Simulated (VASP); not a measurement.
Here is a VASP 6.6.1 calculation.

File INCAR:

```
PREC = Accurate
ENCUT = 520
EDIFF = 1E-6
ISMEAR = 0
SIGMA = 0.01
LREAL = F
LASPH = T
NELM = 100
ALGO = Normal
ISIF = 2
LWAVE = F
LCHARG = F
GGA = CA
NBANDS = 25
```

File KPOINTS:

```
regular mesh
0
Gamma
  6 6 8
```

POSCAR

```
SiO2
1.0
    4.1549107737      0.0000000000      0.0000000000
    0.0000000000      4.1549107737      0.0000000000
    0.0000000000      0.0000000000      2.6614620693
Si O
2 4
Direct
    0.0000000000      0.0000000000      0.0000000000
    0.5000000000      0.5000000000      0.5000000000
    0.3055809600      0.3055809600      0.0000000000
    0.1944190400      0.8055809600      0.5000000000
    0.6944190400      0.6944190400      0.0000000000
    0.8055809600      0.1944190400      0.5000000000
```

Potentials or basis: VASP PAW LDA potentials, release 64 (Si, O).

Launch:

```sh
$ cat potpaw_LDA.64/Si/POTCAR potpaw_LDA.64/O/POTCAR > POTCAR
$ mpirun -np 1 vasp_std > vasp.out
```

Q: Estimate the band gap on the k mesh.

A: 5.82 eV.

Q: What does it give for the pressure?

A: 1.1 GPa.

Stress tensor (GPa, compression positive):
```
0.78 0.00 0.00
0.00 0.78 0.00
0.00 0.00 1.70
```

A k mesh can miss the band edges. As with any semilocal functional, this LDA gap is likely too small.

Timing: the LDA single point behind this (6 atoms in its input) took 20 s of wall time on one MPI rank of AMD EPYC 9R45 (Zen 5). The host was shared with other jobs.
